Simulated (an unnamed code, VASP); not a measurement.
# One calculation of CdSiN2, two programs

INCAR

```
SYSTEM = CdSiN2
  PREC = Accurate
  ENCUT = 700
  EDIFF = 1E-6
  ISMEAR = -1
  SIGMA = 0.02
  LREAL = .False.
  LASPH = .True.
  NELM = 120
  ALGO = Normal
  ISIF = 2
  LWAVE = .False.
  LCHARG = .False.
  GGA = PE
  NBANDS = 25
  GGA_COMPAT = .False.
```

The input KPOINTS:

```
regular mesh
0
Gamma
  10 10 10
  0 0 0
```

Contents of POSCAR:

```
CdSiN2
1.0
    1.5639065609      0.9029218739      5.7250019171
   -1.5639065609      0.9029218739      5.7250019171
    0.0000000000     -1.8058437479      5.7250019171
Cd Si N
1 1 2
Direct
    0.9967035430     -0.0032964570     -0.0032964570
    0.4923137606      0.4923137606      0.4923137606
    0.3979882779      0.3979882779      0.3979882779
    0.8629944185      0.8629944185      0.8629944185
```

Input for the unnamed code:

```yaml
crystal:
  lattice:
    - [1.5639065609, 0.9029218739, 5.7250019171]
    - [-1.5639065609, 0.9029218739, 5.7250019171]
    - [0.0, -1.8058437479, 5.7250019171]
  atoms:
    - { symbol: Cd, position: [0.996703543, -0.003296457, -0.003296457] }
    - { symbol: Si, position: [0.4923137606, 0.4923137606, 0.4923137606] }
    - { symbol: "N", position: [0.3979882779, 0.3979882779, 0.3979882779] }
    - { symbol: "N", position: [0.8629944185, 0.8629944185, 0.8629944185] }
kpoints:
  mp_grid: { grid: [10, 10, 10] }
  band_path:
    path:
      - [0.0, 0.0, 0.0]
      - [-0.5, -0.5, -0.5]
      - [-0.5, -0.1832494649, -0.8167505351]
      - [-0.1832494649, 0.1832494649, -0.5]
      - [0.0, 0.0, -0.5]
      - [0.0, 0.3416247324, -0.3416247324]
      - [-0.3416247324, 0.0, -0.6583752676]
      - [-0.5, 0.0, -0.5]
      - [0.1, 0.1, 0.1]
    npoints: 1
hamiltonian:
  xc: pbe
scf:
  occupations: { method: fermi_dirac, width: 0.02 }
  n_extra_bands: 5
output:
  forces: true
  stress: true
  eigenvalues: true
```

Alike in both runs: task single point; functional PBE; k mesh 10 × 10 × 10; occupations fermi-dirac, width 0.02 eV; no spin polarisation.

|  | VASP | unnamed code |
| --- | --- | --- |
| version | VASP 6.6.1 | unnamed code |
| potentials or method | VASP PAW PBE potentials, release 64 (Cd_sv_GW, Si, N) | plane waves, PAW |
| plane-wave cutoff (eV) | 700 | 420 |
| valence electrons in the cell | 34 | 34 |

The unnamed code gave:

* pressure (GPa): 4.6
* traceless stress, the component that is largest in VASP (GPa): 0.88
* rms of the force components (eV/Å): 0.145

**Question.** Estimate VASP's values.

**Answer.** Pressure (GPa): 4.5; traceless stress, the component that is largest in VASP (GPa): 1.12; rms of the force components (eV/Å): 0.157.

Atom by atom the forces differ by 0.012 eV/Å (rms over components).
